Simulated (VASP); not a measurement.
# MgI2 in VASP: a series of runs

The runs below take MgI2 through single point, with HSE06, PBE0.

Program: VASP 6.6.1. These are calculated values, not measurements. Logs are shortened: lines on timing, memory, paths and dates and some standing lists are left out, and cuts for length are marked.

## Step 1: The cell of the first run

The cell holds a slab with vacuum, 3 atoms: a = 4.074 Å, b = 4.074 Å, c = 30.908 Å, α = 90.00°, β = 90.00°, γ = 120.00°.

## Step 2: Single point, HSE06

POSCAR

```
MgI2
1.0
    4.0743737378      0.0000000000      0.0000000000
   -2.0371868689      3.5285111615      0.0000000000
    0.0000000000      0.0000000000     30.9076676032
Mg I
1 2
Direct
    0.3333333333      0.6666666667      0.2911898793
    0.6666666667      0.3333333333      0.3504933929
    0.6666666667      0.3333333333      0.2318863657
```

INCAR.step1

```
PREC = Accurate
ENCUT = 520
EDIFF = 1E-5
ISMEAR = -1
SIGMA = 0.02
LREAL = F
LASPH = T
NELM = 60
ALGO = Normal
ISIF = 2
LWAVE = T
LCHARG = F
LDIPOL = T
IDIPOL = 3
DIPOL = 0.5 0.5 0.291
NBANDS = 15
GGA = PE
```

INCAR.step2

```
PREC = Accurate
ENCUT = 520
EDIFF = 1E-6
ISMEAR = -1
SIGMA = 0.02
LREAL = F
LASPH = T
NELM = 60
ALGO = Normal
ISIF = 2
LWAVE = F
LCHARG = F
LDIPOL = T
IDIPOL = 3
DIPOL = 0.5 0.5 0.291
GGA = PE
LHFCALC = T
HFSCREEN = 0.2079
PRECFOCK = Normal
NBANDS = 15
ISTART = 1
```

KPOINTS

```
Automatic mesh
0
Gamma
  6 6 1
```

Potentials or basis: VASP PAW PBE potentials, release 64 (Mg, I).

Launch:

```
$ cat potpaw_PBE.64/Mg/POTCAR potpaw_PBE.64/I/POTCAR > POTCAR
$ cp INCAR.step1 INCAR
$ mpirun -np 1 vasp_std > vasp.out
$ cp INCAR.step2 INCAR
$ mpirun -np 1 vasp_std > vasp.out
```

OUTCAR:

```text
PREC = Accurate
   ENCUT = 520
   EDIFF = 1E-6
   ISMEAR = -1
   LREAL = F
   LASPH = T
   NELM = 60
   ISIF = 2
   GGA = PE
   LHFCALC = T
   HFSCREEN = 0.2079
   PRECFOCK = Normal
   ISTART = 1

 ion  position               nearest neighbor table
   1  0.333  0.667  0.291-   2 2.98   3 2.98   2 2.98   3 2.98   2 2.98   3 2.98
   2  0.667  0.333  0.350-   1 2.98   1 2.98   1 2.98
   3  0.667  0.333  0.232-   1 2.98   1 2.98   1 2.98

  LATTYP: Found a hexagonal cell.
 ALAT       =     4.0743737378
 C/A-ratio  =     7.5858695329

  Lattice vectors:

 A1 = (   4.0743737378,   0.0000000000,   0.0000000000)
 A2 = (  -2.0371868689,   3.5285111615,   0.0000000000)
 A3 = (   0.0000000000,   0.0000000000,  30.9076676032)

Analysis of symmetry for initial positions (statically):
=====================================================================
 Subroutine PRICEL returns:
 Original cell was already a primitive cell.

 Routine SETGRP: Setting up the symmetry group for a
 hexagonal supercell.

 Subroutine GETGRP returns: Found 12 space group operations
 (whereof  6 operations were pure point group operations)
 out of a pool of 24 trial point group operations.

The static configuration has the point symmetry C_3v.
 The point group associated with its full space group is D_3h.

Analysis of symmetry for dynamics (positions and initial velocities):
=====================================================================
 Subroutine PRICEL returns:
 Original cell was already a primitive cell.

 Routine SETGRP: Setting up the symmetry group for a
 hexagonal supercell.

 Subroutine GETGRP returns: Found 12 space group operations
 (whereof  6 operations were pure point group operations)
 out of a pool of 24 trial point group operations.

The dynamic configuration has the point symmetry C_3v.
 The point group associated with its full space group is D_3h.

 Subroutine INISYM returns: Found 12 space group operations
 (whereof  6 operations are pure point group operations),
 and found     1 'primitive' translations

----------------------------------------------------------------------------------------

                                     Primitive cell

  volume of cell :     444.3433

  direct lattice vectors                    reciprocal lattice vectors
     4.074373738  0.000000000  0.000000000     0.245436493  0.141702825  0.000000000
    -2.037186869  3.528511161  0.000000000     0.000000000  0.283405650  0.000000000
     0.000000000  0.000000000 30.907667603     0.000000000  0.000000000  0.032354431

  length of vectors
     4.074373738  4.074373738 30.907667603     0.283405650  0.283405650  0.032354431

  position of ions in fractional coordinates (direct lattice)
     0.333333333  0.666666667  0.291189879
     0.666666667  0.333333333  0.350493393
     0.666666667  0.333333333  0.231886366

  ion indices of the primitive-cell ions
   primitive index   ion index
                 1           1
                 2           2
                 3           3

----------------------------------------------------------------------------------------

 KPOINTS: Automatic mesh

Automatic generation of k-mesh.
 Grid dimensions read from file:
 generate k-points for:    6    6    1

 Generating k-lattice:

  Cartesian coordinates                     Fractional coordinates (reciprocal lattice)
     0.040906082  0.023617138  0.000000000     0.166666667 -0.000000000  0.000000000
     0.000000000  0.047234275  0.000000000     0.000000000  0.166666667  0.000000000
     0.000000000  0.000000000  0.032354431     0.000000000  0.000000000  1.000000000

  Length of vectors
     0.047234275  0.047234275  0.032354431

  Shift w.r.t. Gamma in fractional coordinates (k-lattice)
     0.000000000  0.000000000  0.000000000

 Subroutine IBZKPT returns following result:
 ===========================================

 Found      7 irreducible k-points:

 Following reciprocal coordinates:
            Coordinates               Weight
  0.000000  0.000000  0.000000      1.000000
  0.166667  0.000000  0.000000      6.000000
  0.333333  0.000000  0.000000      6.000000
  0.500000  0.000000  0.000000      3.000000
  0.166667  0.166667  0.000000      6.000000
  0.333333  0.166667  0.000000     12.000000
  0.333333  0.333333  0.000000      2.000000
   k-points           NKPTS =      7   k-points in BZ     NKDIM =     36   number of bands    NBANDS=     15
   number of dos      NEDOS =    301   number of ions     NIONS =      3
   total plane-waves  NPLWV = 216000
   dimension x,y,z NGX =    30 NGY =   30 NGZ =  240
   dimension x,y,z NGXF=    60 NGYF=   60 NGZF=  480
   ions per type =               1   2
   NGX,Y,Z   is equivalent  to a cutoff of  12.24, 12.24, 12.91 a.u.
   NGXF,Y,Z  is equivalent  to a cutoff of  24.48, 24.48, 25.82 a.u.
 SYSTEM =  unknown system
   PREC   = accura    normal or accurate (medium, high low for compatibility)
   ISTART =      1    job   : 0-new  1-cont  2-samecut
   ICHARG =      0    charge: 1-file 2-atom 10-const
   ISPIN  =      1    spin polarized calculation?
   LNONCOLLINEAR =      F non collinear calculations
   LSORBIT =      F    spin-orbit coupling
   LASPH  =      T    aspherical Exc in radial PAW
   ENCUT  =  520.0 eV  38.22 Ry    6.18 a.u.   7.58  7.58 57.47*2*pi/ulx,y,z
   NELM   =     60;   NELMIN=  2; NELMDL=  0     # of ELM steps
   EDIFF  = 0.1E-05   stopping-criterion for ELM
   LREAL  =      F    real-space projection
   EDIFFG = 0.1E-04   stopping-criterion for IOM
   NSW    =      0    number of steps for IOM
   IBRION =     -1    ionic relax: 0-MD 1-quasi-New 2-CG
   NFREE  =      0    steps in history (QN), initial steepest desc. (CG)
   ISIF   =      2    stress and relaxation
   ISYM   =      3    0-nonsym 1-usesym 2-fastsym
   POTIM  = 0.5000    time-step for ionic-motion
   TEBEG  =    0.0;   TEEND  =   0.0 temperature during run
   PSTRESS=    0.0 pullay stress
   NELECT =      16.0000    total number of electrons
   NUPDOWN=      -1.0000    fix difference up-down
   EMIN   =  10.00;   EMAX   =-10.00  energy-range for DOS
   EFERMI =   0.00;   METHOD = LEGACY
   ISMEAR =    -1;   SIGMA  =   0.02  broadening in eV -4-tet -1-fermi 0-gaus
   EFERMI_NEDOS =   21; number of points for ismear=-14 and -15
   IALGO  =     38    algorithm
   IMIX   =      1    mixing-type and parameters
     AMIX     =   0.40;   BMIX     =  1.00
     AMIX_MAG =   1.60;   BMIX_MAG =  1.00
  volume/ion in A,a.u.               =     148.11       999.53
  Fermi-wavevector in a.u.,A,eV,Ry     =   0.540599  1.021584  3.976267  0.292247
  Thomas-Fermi vector in A             =   1.567803
   LORBIT       =      0    0 simple, 1 ext, 2 COOP (PROOUT), +10 PAW based schemes
   GGA     = PE    functional components
   LHFCALC =     T    Hartree Fock is set to
   PRECFOCK=normal    Normal, Fast or Accurate (Low or Medium for compatibility)
   ENCUT4O =  -1.0   cutoff for four orbital integrals eV
   NKREDX  =     1    reduce k-point grid by
   NKREDY  =     1    reduce k-point grid by
   NKREDZ  =     1    reduce k-point grid by
   AEXX    =    0.2500 exact exchange contribution
   HFSCREEN=    0.2079 screening length (either q_TF or 0.3 A-1)
   HFSCREENC=   0.2079 screening length for correlation (either q_TF or 0.3 A-1)
   ENCUTFOCK=  -1.0 apply spherical cutoff to Coloumb kernel
   IVDW    =     0    specifies the selected vdW correction
   LEPSILON=     F    determine dielectric tensor
   LRPA    =     F    only Hartree local field effects (RPA)
 non-spin polarized calculation
  energy-cutoff  :      520.00
  volume of cell :      444.34
 maximum number of plane-waves:     12025
  NGX = 24; NGY = 24; NGZ =180

 number of electron      15.9999998 magnetization

 dipolmoment           0.000000      0.000000     -0.000083 electrons x Angstroem

 Free energy of the ion-electron system (eV)
  ---------------------------------------------------
  ext. energy  EPLUGINS =         0.00000000
  ---------------------------------------------------
  free energy    TOTEN  =        -8.69078946 eV

  energy without entropy =       -8.69078946  energy(sigma->0) =       -8.69078946

 E-fermi :  -4.2739     XC(G=0):  -1.8380

 val. band max:       -4.7208368950   @ k =   0.0000   0.0000   0.0000
 cond. band min:      -0.8530918653   @ k =   0.5000   0.0000   0.0000
 fundamental gap:      3.8677450297
 Fermi energy:        -4.2739452217

 k-point     1 :       0.0000    0.0000    0.0000
  band No.  band energies     occupation
      1     -18.0021      2.00000
      2     -17.4572      2.00000
      3      -8.6313      2.00000
      4      -5.9171      2.00000
      5      -5.2375      2.00000
      6      -5.2375      2.00000
      7      -4.7208      2.00000
      8      -4.7208      2.00000
      9      -0.7416      0.00000
     10       1.3277      0.00000
     11       1.6294      0.00000
     12       2.0871      0.00000
     13       2.1348      0.00000
     14       2.5906      0.00000
     15       2.8082      0.00000

 k-point     2 :       0.1667    0.0000    0.0000
  band No.  band energies     occupation
      1     -17.8552      2.00000
      2     -17.3280      2.00000
      3      -8.4567      2.00000
      4      -6.3882      2.00000
      5      -5.8471      2.00000
      6      -5.6399      2.00000
      7      -5.4836      2.00000
      8      -4.9351      2.00000
      9      -0.0245      0.00000
     10       1.5882      0.00000
     11       1.9481      0.00000
     12       1.9549      0.00000
     13       2.4648      0.00000
     14       2.6074      0.00000
     15       2.9250      0.00000
[... 59 lines left out ...]
      3      -8.5959      2.00000
      4      -7.5598      2.00000
      5      -7.5143      2.00000
      6      -6.7843      2.00000
      7      -6.0493      2.00000
      8      -5.2155      2.00000
      9      -0.4683      0.00000
     10       0.6567      0.00000
     11       2.6210      0.00000
     12       2.7784      0.00000
     13       3.4340      0.00000
     14       3.4657      0.00000
     15       4.4382      0.00000

 k-point     7 :       0.3333    0.3333    0.0000
  band No.  band energies     occupation
      1     -17.2539      2.00000
      2     -16.8099      2.00000
      3      -8.2987      2.00000
      4      -7.7788      2.00000
      5      -7.3728      2.00000
      6      -7.2785      2.00000
      7      -6.9339      2.00000
      8      -5.1168      2.00000
      9      -0.1762      0.00000
     10       0.2208      0.00000
     11       3.5770      0.00000
     12       3.7817      0.00000
     13       4.0592      0.00000
     14       4.3395      0.00000
     15       4.3909      0.00000

------------------------ aborting loop because EDIFF is reached ----------------------------------------

 vacuum level on the upper side and lower side of the slab       (xc-potential included)        -0.002        -0.001

  FORCE on cell =-STRESS in cart. coord.  units (eV):
  Direction    XX          YY          ZZ          XY          YZ          ZX
  --------------------------------------------------------------------------------------
  -------------------------------------------------------------------------------------
  Total       -0.0961275     -0.0961275     -0.0963342      0.0000000      0.0000000      0.0000000
  in kB       -0.3466090     -0.3466090     -0.3473542      0.0000000      0.0000000      0.0000000
  external PRESSURE =      -0.3468574 kB  Pullay stress =       0.0000000 kB

 VOLUME and BASIS-vectors are now :
 -----------------------------------------------------------------------------
  energy-cutoff  :      520.00
  volume of cell :      444.34
      direct lattice vectors                 reciprocal lattice vectors
     4.074373738  0.000000000  0.000000000     0.245436493  0.141702825  0.000000000
    -2.037186869  3.528511161  0.000000000     0.000000000  0.283405650  0.000000000
     0.000000000  0.000000000 30.907667603     0.000000000  0.000000000  0.032354431

 POSITION                                       TOTAL-FORCE (eV/Angst)
 -----------------------------------------------------------------------------------
     -0.00000      2.35234      9.00000         0.000000     -0.000000     -0.000000
      2.03719      1.17617     10.83293         0.000000      0.000000     -0.021672
      2.03719      1.17617      7.16707        -0.000000      0.000000      0.021672
 -----------------------------------------------------------------------------------
    total drift:                               -0.000010      0.000000     -0.000390

  FREE ENERGIE OF THE ION-ELECTRON SYSTEM (eV)
  ---------------------------------------------------
  free  energy   TOTEN  =        -8.6907894601 eV

  energy  without entropy=       -8.6907894601  energy(sigma->0) =       -8.69078946

 vacuum level on the upper side and lower side of the slab         2.019         2.020
```

It took 32 min on 1 thread of AMD EPYC 7R43 (Zen 3), shared host; peak memory 0.65 GiB.

Results:

```
Free energy            : -8.6908 eV
Largest force          : 0.022 eV/Å
Band gap on the k mesh : 3.87 eV (least direct gap 3.98 eV)
```

Forces in eV/Å, atoms in the order of the input:
```
Mg   0.000  0.000  0.000
I    0.000  0.000 -0.022
I    0.000  0.000  0.022
```

Levels at points of the mesh, in eV from the valence-band top:
| k point | band 4 | band 5 | band 6 | band 7 | band 8 | band 9 | band 10 | band 11 | band 12 | band 13 |
| --- | --- | --- | --- | --- | --- | --- | --- | --- | --- | --- |
| (0.00, 0.00, 0.00) | -1.20 | -0.52 | -0.52 | 0.00 | 0.00 | 3.98 | 6.05 | 6.35 | 6.81 | 6.86 |
| (0.50, 0.00, 0.00) | -3.15 | -2.82 | -1.37 | -0.76 | -0.49 | 3.87 | 4.59 | 6.43 | 7.83 | 7.91 |

Caveat: the PAW data sets were made with another functional, which shifts forces and pressure a little; spin-orbit coupling is left out, which moves the levels of the heavy elements.

## Step 3: Single point, PBE0

This run uses another cell than the first one.

POSCAR

```
MgI2
1.0
    4.0860463750      0.0000000000      0.0000000000
   -2.0430231875      3.5386199618      0.0000000000
    0.0000000000      0.0000000000     30.9076676032
Mg I
1 2
Direct
    0.3333333333      0.6666666667      0.2911898793
    0.6666666667      0.3333333333      0.3507496087
    0.6666666667      0.3333333333      0.2316301499
```

INCAR.step1

```
PREC = Accurate ; ENCUT = 520
EDIFF = 1E-5 ; ISMEAR = 0
SIGMA = 0.01 ; LREAL = F
LASPH = T ; NELM = 80
ALGO = Normal ; ISIF = 2
LWAVE = T ; LCHARG = F
LDIPOL = T ; IDIPOL = 3
DIPOL = 0.5 0.5 0.291 ; GGA = PE
NBANDS = 15
```

INCAR.step2

```
PREC = Accurate ; ENCUT = 520
EDIFF = 1E-6 ; ISMEAR = 0
SIGMA = 0.01 ; LREAL = F
LASPH = T ; NELM = 80
ALGO = Normal ; ISIF = 2
LWAVE = F ; LCHARG = F
LDIPOL = T ; IDIPOL = 3
DIPOL = 0.5 0.5 0.291 ; GGA = PE
LHFCALC = T ; AEXX = 0.25
PRECFOCK = Normal ; ISTART = 1
NBANDS = 15
```

KPOINTS is that of step 2.

Potentials or basis: VASP PAW PBE potentials, release 64 (Mg, I).

Launch:

```
$ cat potpaw_PBE.64/Mg/POTCAR potpaw_PBE.64/I/POTCAR > POTCAR
$ cp INCAR.step1 INCAR
$ mpirun -np 1 vasp_std > vasp.out
$ cp INCAR.step2 INCAR
$ mpirun -np 1 vasp_std > vasp.out
```

Run time: 16 min. Hardware: 1 thread of AMD EPYC 7R13 (Zen 3), shared host; peak memory 0.56 GiB.

Results (log left out):

```
Free energy            : -9.3653 eV
Largest force          : 0.082 eV/Å
Band gap on the k mesh : 4.58 eV (least direct gap 4.64 eV)
```

Forces in eV/Å, atoms in the order of the input:
```
Mg   0.000  0.000  0.000
I    0.000  0.000 -0.082
I    0.000  0.000  0.082
```

Levels at points of the mesh, in eV from the valence-band top:
```
           k point  band 4  band 5  band 6  band 7  band 8  band 9  band 10  band 11  band 12  band 13
(0.00, 0.00, 0.00)   -1.21   -0.51   -0.51    0.00    0.00    4.64     6.71     6.96     7.26     7.32
(0.50, 0.00, 0.00)   -3.15   -2.81   -1.37   -0.76   -0.50    4.58     5.30     7.15     8.55     8.63
```

Caveat: the PAW data sets were made with another functional, which shifts forces and pressure a little; spin-orbit coupling is left out, which moves the levels of the heavy elements.
